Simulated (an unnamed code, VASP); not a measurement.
**Al: VASP beside the unnamed code**

```
Al
1.0
    -1.42887    1.42887    2.01993
     1.42887   -1.42887    2.01993
     1.42887    1.42887   -2.01993
Al
1
Direct
  0.00000 0.00000 0.00000
```

Alike in both runs: functional PBE; k mesh 26 × 26 × 26; occupations gaussian, width 0.1 eV; no spin polarisation.

The unnamed code relaxed the structure, and its values are those at the end. VASP's run is a single point on that final structure, the one shown.

|  | VASP | unnamed code |
| --- | --- | --- |
| version | VASP 6.6.1 | unnamed code |
| potentials or method | VASP PAW PBE potentials, release 64 (Al) | scalar-relativistic, plane waves, PAW |
| plane-wave cutoff (eV) | 520 | 420 |
| valence electrons in the cell | 3 | 3 |

|  | VASP | unnamed code | unnamed code less VASP |
| --- | --- | --- | --- |
| gap on the k mesh at the Fermi level (eV) | none | none | - |
| pressure (GPa) | 0.0 | 0.0 | +0.04 |

A gap of «none» marks a metal or a gap that the smearing closes.
